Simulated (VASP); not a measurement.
# PrBe3Si (Amm2) in VASP: single point with PBE

Aim: the single point of PrBe3Si with PBE.

Everything below comes from runs of VASP 6.6.1. Logs are shortened: lines on timing, memory, paths and dates and some standing lists are left out, and cuts for length are marked.

**1. The cell of the first run**

Symmetry: Amm2, No. 38, orthorhombic system. Conventional cell: a = 3.765 Å, b = 5.905 Å, c = 6.776 Å, α = 90.00°, β = 90.00°, γ = 90.00°. Pr (site symmetry mm2) has 11 Be at 2.86 to 3.01 Å and 6 Si at 3.15 to 3.61 Å and 2 Pr at 3.76 Å within 3.8 Å. Within 2.7 Å of Be (site symmetry m) lie 3 Be at 2.01 to 2.26 Å and 2 Si at 2.32 to 2.35 Å. Within 3.0 Å of Be (site symmetry mm2) lie 4 Be at 2.26 Å and 2 Si at 2.34 Å and 3 Pr at 2.86 to 3.00 Å. Within 3.1 Å of Si (site symmetry mm2) lie 6 Be at 2.32 to 2.35 Å.

**2. Single point, PBE**

The input, INCAR:

```
ALGO = Normal
EDIFF = 1E-6
ENCUT = 600
GGA = PE
GGA_COMPAT = F
ISIF = 2
ISMEAR = 0
LASPH = T
LCHARG = F
LMAXMIX = 6
LREAL = F
LWAVE = F
NBANDS = 20
NELM = 200
PREC = Accurate
SIGMA = 0.1
```

The input, KPOINTS:

```
k-points
0
Gamma
  4 4 4
```

The input, POSCAR:

```
PrBe3Si
1.0
    3.7649299630      0.0000000000      0.0000000000
    0.0000000000      2.9527301693      3.3881145502
    0.0000000000     -2.9527301693      3.3881145502
Pr Be Si
1 3 1
Direct
    0.5000000000      0.0372305901      0.0372305901
    0.0000000000      0.1805416999      0.5210027043
    0.0000000000      0.5210027043      0.1805416999
    0.5000000000      0.4595636837      0.4595636837
    0.0000000000      0.6639548719      0.6639548719
```

Potentials or basis: VASP PAW PBE potentials, release 64 (Pr, Be, Si).

On the command line:

```sh
cat potpaw_PBE.64/Pr/POTCAR potpaw_PBE.64/Be/POTCAR potpaw_PBE.64/Si/POTCAR > POTCAR
mpirun -np 1 vasp_std > vasp.out
```

OUTCAR:

```text
EDIFF = 1E-6
   ENCUT = 600
   GGA = PE
   ISIF = 2
   ISMEAR = 0
   LASPH = T
   LREAL = F
   NELM = 200
   PREC = Accurate

 ion  position               nearest neighbor table
   1  0.500  0.037  0.037-   4 2.86   5 3.15   5 3.15
   2  0.000  0.181  0.521-   3 2.01   4 2.26   4 2.26   5 2.32   5 2.35
   3  0.000  0.521  0.181-   2 2.01   4 2.26   4 2.26   5 2.32   5 2.35
   4  0.500  0.460  0.460-   2 2.26   3 2.26   2 2.26   3 2.26   5 2.34   5 2.34   1 2.86
   5  0.000  0.664  0.664-   2 2.32   3 2.32   4 2.34   4 2.34   2 2.35   3 2.35   1 3.15   1 3.15

  LATTYP: Found a base centered orthorhombic cell.
 ALAT       =     5.9054603386
 B/A-ratio  =     1.1474514622
 C/A-ratio  =     0.6375336971

  Lattice vectors:

 A1 = (   0.0000000000,   2.9527301693,  -3.3881145502)
 A2 = (   0.0000000000,   2.9527301693,   3.3881145502)
 A3 = (   3.7649299630,   0.0000000000,   0.0000000000)

Analysis of symmetry for initial positions (statically):
=====================================================================
 Subroutine PRICEL returns:
 Original cell was already a primitive cell.

 Routine SETGRP: Setting up the symmetry group for a
 base centered orthorhombic supercell.

 Subroutine GETGRP returns: Found  4 space group operations
 (whereof  4 operations were pure point group operations)
 out of a pool of  8 trial point group operations.

The static configuration has the point symmetry C_2v.

Analysis of symmetry for dynamics (positions and initial velocities):
=====================================================================
 Subroutine PRICEL returns:
 Original cell was already a primitive cell.

 Routine SETGRP: Setting up the symmetry group for a
 base centered orthorhombic supercell.

 Subroutine GETGRP returns: Found  4 space group operations
 (whereof  4 operations were pure point group operations)
 out of a pool of  8 trial point group operations.

The dynamic configuration has the point symmetry C_2v.

 Subroutine INISYM returns: Found  4 space group operations
 (whereof  4 operations are pure point group operations),
 and found     1 'primitive' translations

----------------------------------------------------------------------------------------

                                     Primitive cell

  volume of cell :      75.3301

  direct lattice vectors                    reciprocal lattice vectors
     3.764929963  0.000000000  0.000000000     0.265609191  0.000000000  0.000000000
     0.000000000  2.952730169  3.388114550     0.000000000  0.169334809  0.147574703
     0.000000000 -2.952730169  3.388114550     0.000000000 -0.169334809  0.147574703

  length of vectors
     3.764929963  4.494211350  4.494211350     0.265609191  0.224616497  0.224616497

  position of ions in fractional coordinates (direct lattice)
     0.500000000  0.037230590  0.037230590
     0.000000000  0.180541700  0.521002704
     0.000000000  0.521002704  0.180541700
     0.500000000  0.459563684  0.459563684
     0.000000000  0.663954872  0.663954872

  ion indices of the primitive-cell ions
   primitive index   ion index
                 1           1
                 2           2
                 3           3
                 4           4
                 5           5

----------------------------------------------------------------------------------------

 KPOINTS: k-points

Automatic generation of k-mesh.
 Grid dimensions read from file:
 generate k-points for:    4    4    4

 Generating k-lattice:

  Cartesian coordinates                     Fractional coordinates (reciprocal lattice)
     0.066402298  0.000000000  0.000000000     0.250000000  0.000000000  0.000000000
     0.000000000  0.042333702  0.036893676     0.000000000  0.250000000  0.000000000
     0.000000000 -0.042333702  0.036893676     0.000000000  0.000000000  0.250000000

  Length of vectors
     0.066402298  0.056154124  0.056154124

  Shift w.r.t. Gamma in fractional coordinates (k-lattice)
     0.000000000  0.000000000  0.000000000

 Subroutine IBZKPT returns following result:
 ===========================================

 Found     21 irreducible k-points:

 Following reciprocal coordinates:
            Coordinates               Weight
  0.000000  0.000000  0.000000      1.000000
  0.250000  0.000000  0.000000      2.000000
  0.500000  0.000000  0.000000      1.000000
  0.000000  0.250000  0.000000      4.000000
  0.250000  0.250000  0.000000      8.000000
  0.500000  0.250000  0.000000      4.000000
[... 13 lines left out ...]
  0.250000  0.500000  0.500000      2.000000
  0.500000  0.500000  0.500000      1.000000
   k-points           NKPTS =     21   k-points in BZ     NKDIM =     21   number of bands    NBANDS=     20
   number of dos      NEDOS =    301   number of ions     NIONS =      5
   total plane-waves  NPLWV =  38880
   dimension x,y,z NGX =    30 NGY =   36 NGZ =   36
   dimension x,y,z NGXF=    60 NGYF=   72 NGZF=   72
   ions per type =               1   3   1
   NGX,Y,Z   is equivalent  to a cutoff of  13.25, 13.32, 13.32 a.u.
   NGXF,Y,Z  is equivalent  to a cutoff of  26.49, 26.63, 26.63 a.u.
 SYSTEM =  unknown system
   PREC   = accura    normal or accurate (medium, high low for compatibility)
   ISTART =      0    job   : 0-new  1-cont  2-samecut
   ICHARG =      2    charge: 1-file 2-atom 10-const
   ISPIN  =      1    spin polarized calculation?
   LNONCOLLINEAR =      F non collinear calculations
   LSORBIT =      F    spin-orbit coupling
   LASPH  =      T    aspherical Exc in radial PAW
   ENCUT  =  600.0 eV  44.10 Ry    6.64 a.u.   7.52  8.98  8.98*2*pi/ulx,y,z
   NELM   =    200;   NELMIN=  2; NELMDL= -5     # of ELM steps
   EDIFF  = 0.1E-05   stopping-criterion for ELM
   LREAL  =      F    real-space projection
   EDIFFG = 0.1E-04   stopping-criterion for IOM
   NSW    =      0    number of steps for IOM
   IBRION =     -1    ionic relax: 0-MD 1-quasi-New 2-CG
   NFREE  =      0    steps in history (QN), initial steepest desc. (CG)
   ISIF   =      2    stress and relaxation
   ISYM   =      2    0-nonsym 1-usesym 2-fastsym
   POTIM  = 0.5000    time-step for ionic-motion
   TEBEG  =    0.0;   TEEND  =   0.0 temperature during run
   PSTRESS=    0.0 pullay stress
   NELECT =      23.0000    total number of electrons
   NUPDOWN=      -1.0000    fix difference up-down
   EMIN   =  10.00;   EMAX   =-10.00  energy-range for DOS
   EFERMI =   0.00;   METHOD = LEGACY
   ISMEAR =     0;   SIGMA  =   0.10  broadening in eV -4-tet -1-fermi 0-gaus
   EFERMI_NEDOS =   21; number of points for ismear=-14 and -15
   IALGO  =     38    algorithm
   IMIX   =      4    mixing-type and parameters
     AMIX     =   0.40;   BMIX     =  1.00
     AMIX_MAG =   1.60;   BMIX_MAG =  1.00
  volume/ion in A,a.u.               =      15.07       101.67
  Fermi-wavevector in a.u.,A,eV,Ry     =   1.102371  2.083180 16.534103  1.215222
  Thomas-Fermi vector in A             =   2.238813
   LORBIT       =      0    0 simple, 1 ext, 2 COOP (PROOUT), +10 PAW based schemes
   GGA     = PE    functional components
   LHFCALC =     F    Hartree Fock is set to
   AEXX    =    0.0000 exact exchange contribution
   IVDW    =     0    specifies the selected vdW correction
   LEPSILON=     F    determine dielectric tensor
   LRPA    =     F    only Hartree local field effects (RPA)
 non-spin polarized calculation
 Gauss-broadening in eV      SIGMA  =   0.10
  energy-cutoff  :      600.00
  volume of cell :       75.33
 maximum number of plane-waves:      2532
   NGX = 15   NGY = 17   NGZ = 17

 number of electron      22.9999998 magnetization

 Free energy of the ion-electron system (eV)
  ---------------------------------------------------
  ext. energy  EPLUGINS =         0.00000000
  ---------------------------------------------------
  free energy    TOTEN  =       -22.23253530 eV

  energy without entropy =      -22.16687936  energy(sigma->0) =      -22.19970733

 E-fermi :   6.1999     XC(G=0): -10.3359

 val. band max:        6.1949745641   @ k =   0.5000   0.2500   0.2500
 cond. band min:       6.2045779958   @ k =   0.0000   0.5000   0.0000
 fundamental gap:      0.0096034318
 Fermi energy:         6.1998920963

 k-point     1 :       0.0000    0.0000    0.0000
  band No.  band energies     occupation
      1     -29.3153      2.00000
      2     -11.3583      2.00000
      3     -11.3229      2.00000
      4     -11.0788      2.00000
      5      -3.5132      2.00000
      6       2.3783      2.00000
[... 12 lines left out ...]
     19       8.0338      0.00000
     20       8.8766      0.00000

 k-point     2 :       0.2500    0.0000    0.0000
  band No.  band energies     occupation
      1     -29.2953      2.00000
      2     -11.3940      2.00000
      3     -11.3131      2.00000
      4     -11.2836      2.00000
      5      -2.9750      2.00000
      6       2.2045      2.00000
[... 12 lines left out ...]
     19       7.9212      0.00000
     20       7.9708      0.00000

 k-point     3 :       0.5000    0.0000    0.0000
  band No.  band energies     occupation
      1     -29.2752      2.00000
      2     -11.6826      2.00000
      3     -11.2692      2.00000
      4     -11.2437      2.00000
      5      -2.1792      2.00000
      6       0.5942      2.00000
[... 12 lines left out ...]
     19       7.0239      0.00000
     20       8.5282      0.00000

 k-point     4 :       0.0000    0.2500    0.0000
  band No.  band energies     occupation
      1     -29.3130      2.00000
      2     -11.4299      2.00000
      3     -11.3284      2.00000
      4     -11.0714      2.00000
      5      -3.1503      2.00000
      6       1.0605      2.00000
[... 360 lines left out ...]
 k-point    20 :       0.2500    0.5000    0.5000
  band No.  band energies     occupation
      1     -29.2863      2.00000
      2     -11.4638      2.00000
      3     -11.3865      2.00000
      4     -11.3483      2.00000
      5      -2.3257      2.00000
      6       0.8148      2.00000
[... 12 lines left out ...]
     19       8.9692      0.00000
     20       9.6654      0.00000

 k-point    21 :       0.5000    0.5000    0.5000
  band No.  band energies     occupation
      1     -29.2663      2.00000
      2     -11.6259      2.00000
      3     -11.4088      2.00000
      4     -11.3411      2.00000
      5      -1.8235      2.00000
      6       0.7562      2.00000
[... 12 lines left out ...]
     19       9.3189      0.00000
     20      10.4380      0.00000

------------------------ aborting loop because EDIFF is reached ----------------------------------------

  FORCE on cell =-STRESS in cart. coord.  units (eV):
  Direction    XX          YY          ZZ          XY          YZ          ZX
  --------------------------------------------------------------------------------------
  -------------------------------------------------------------------------------------
  Total       -2.8585977     -1.9700970     -1.6184737      0.0000000      0.0000000      0.0000000
  in kB      -60.7987813    -41.9014874    -34.4229021      0.0000000      0.0000000      0.0000000
  external PRESSURE =     -45.7077236 kB  Pullay stress =       0.0000000 kB

 VOLUME and BASIS-vectors are now :
 -----------------------------------------------------------------------------
  energy-cutoff  :      600.00
  volume of cell :       75.33
      direct lattice vectors                 reciprocal lattice vectors
     3.764929963  0.000000000  0.000000000     0.265609191  0.000000000  0.000000000
     0.000000000  2.952730169  3.388114550     0.000000000  0.169334809  0.147574703
     0.000000000 -2.952730169  3.388114550     0.000000000 -0.169334809  0.147574703

 POSITION                                       TOTAL-FORCE (eV/Angst)
 -----------------------------------------------------------------------------------
      1.88246      0.00000      0.25228         0.000000      0.000000      0.033403
      0.00000     -1.00529      2.37691         0.000000     -0.169694     -0.076750
      0.00000      1.00529      2.37691         0.000000      0.169694     -0.076750
      1.88246      0.00000      3.11411         0.000000      0.000000     -0.073112
      0.00000      0.00000      4.49911         0.000000      0.000000      0.193210
 -----------------------------------------------------------------------------------
    total drift:                                0.000000     -0.000000     -0.000513

  FREE ENERGIE OF THE ION-ELECTRON SYSTEM (eV)
  ---------------------------------------------------
  free  energy   TOTEN  =       -22.2325353008 eV

  energy  without entropy=      -22.1668793594  energy(sigma->0) =      -22.19970733
```

Run time: 2.8 min. Hardware: 1 thread of Intel Xeon 8259CL, shared host; peak memory 0.22 GiB.

Results:

```yaml
Free_energy: -22.2325 eV
Pressure: -4.6 GPa
Largest_force: 0.193 eV/Å
```

Forces in eV/Å, atoms in the order of the input:
```
Pr   0.000  0.000  0.033
Be   0.000 -0.170 -0.077
Be   0.000  0.170 -0.077
Be   0.000  0.000 -0.073
Si   0.000  0.000  0.193
```

Caveat: the k points lie up to 0.42 Å⁻¹ apart; spin-orbit coupling is left out, which moves the levels of the heavy elements; without U or exact exchange the f levels are misplaced, which can close gaps and shift moments and volumes. Spin polarisation is off, so any magnetic state and its effect on volume and gap are missing.
